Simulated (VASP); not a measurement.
A run of VASP 6.6.1 is set up as follows.

File INCAR:

```
PREC = Accurate
ENCUT = 600
EDIFF = 1E-6
ISMEAR = 0
SIGMA = 0.2
LREAL = F
LASPH = T
NELM = 120
ALGO = Normal
ISIF = 2
LWAVE = F
LCHARG = T
GGA = PE
LELF = T
LVHAR = T
NBANDS = 31
GGA_COMPAT = F
```

KPOINTS

```
regular mesh
0
Gamma
  3 3 3
```

File POSCAR:

```
MgCd2Te3
1.0
    3.7283834952      2.1525832146      3.7087573365
   -3.7283834952      2.1525832146      3.7087573365
    0.0000000000     -4.3051664292      3.7087573365
Mg Cd Te
1 2 3
Direct
    0.0000000000      0.0000000000      0.0000000000
    0.6243002700      0.6243002700      0.6243002700
    0.3756997300      0.3756997300      0.3756997300
    0.5000000000      0.0000000000      0.0000000000
    0.0000000000      0.5000000000      0.0000000000
    0.0000000000      0.0000000000      0.5000000000
```

Potentials or basis: VASP PAW PBE potentials, release 64 (Mg, Cd, Te).

Command:

```bash
$ cat potpaw_PBE.64/Mg/POTCAR potpaw_PBE.64/Cd/POTCAR potpaw_PBE.64/Te/POTCAR > POTCAR
$ mpirun -np 1 vasp_std > vasp.out
```

Question: Estimate the pressure.

Answer: 0.1 GPa.

Question: What does it give for the band gap on the k mesh?

Answer: Zero (bands 22 and 23 overlap by 0.65 eV).

Question: Predict the largest force.

Answer: 0.016 eV/Å.

Forces on the atoms (eV/Å):
```
Mg   0.000  0.000  0.000
Cd   0.000  0.000  0.016
Cd   0.000  0.000 -0.016
Te   0.000  0.000  0.000
Te   0.000  0.000  0.000
Te   0.000  0.000  0.000
```

Caveat: the k points lie up to 0.37 Å⁻¹ apart, too coarse for converged energies and pressures of a metal; semilocal functionals underestimate gaps, and a narrow one can read as zero; spin-orbit coupling is left out, which moves the levels of the heavy elements.

The PBE single point behind this (6 atoms in its input) took 52 s (wall time) on one MPI rank of Intel Xeon (Emerald Rapids). The host was shared, so the time is rough.
